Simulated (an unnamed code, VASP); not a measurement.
**One calculation of Ti, two programs**

```
Ti
1.0
     2.93061    0.00000    0.00000
    -1.46530    2.53798    0.00000
     0.00000    0.00000    4.65458
Ti
2
Direct
  0.33333 0.66667 0.25000
  0.66667 0.33333 0.75000
```

Alike in both runs: task single point; functional HSE06; k mesh 9 × 9 × 4; occupations fermi-dirac, width 0.02 eV; no spin polarisation.

|  | VASP | unnamed code |
| --- | --- | --- |
| version | VASP 6.6.1 | unnamed code |
| potentials or method | VASP PAW PBE potentials, release 64 (Ti_sv) | plane waves, PAW |
| plane-wave cutoff (eV) | 520 | 420 |
| valence electrons in the cell | 24 | 24 |

|  | VASP | unnamed code | unnamed code less VASP |
| --- | --- | --- | --- |
| pressure (GPa) | -1.7 | -1.1 | +0.55 |
| traceless stress, the component that is largest in VASP (GPa) | -0.59 | -0.62 | -0.028 |

The unnamed code's warnings: filled band counts differ across k points, stress exchange threshold loose, stress scf threshold loose.

Run times:

- unnamed code: 29 s of wall time on 2 threads of an Intel Xeon Platinum 8488C (Sapphire Rapids), started by `dft run input.yaml --threads 2 --pin off --max-ram 4608MiB --backend cpu --events-out ev --progress --plain --runs-dir out`.

Each run was timed once on a host shared with other jobs, which can slow it. A run may also have computed things that aren't shown. The unnamed code was a development build. These times show the scale of the cost.
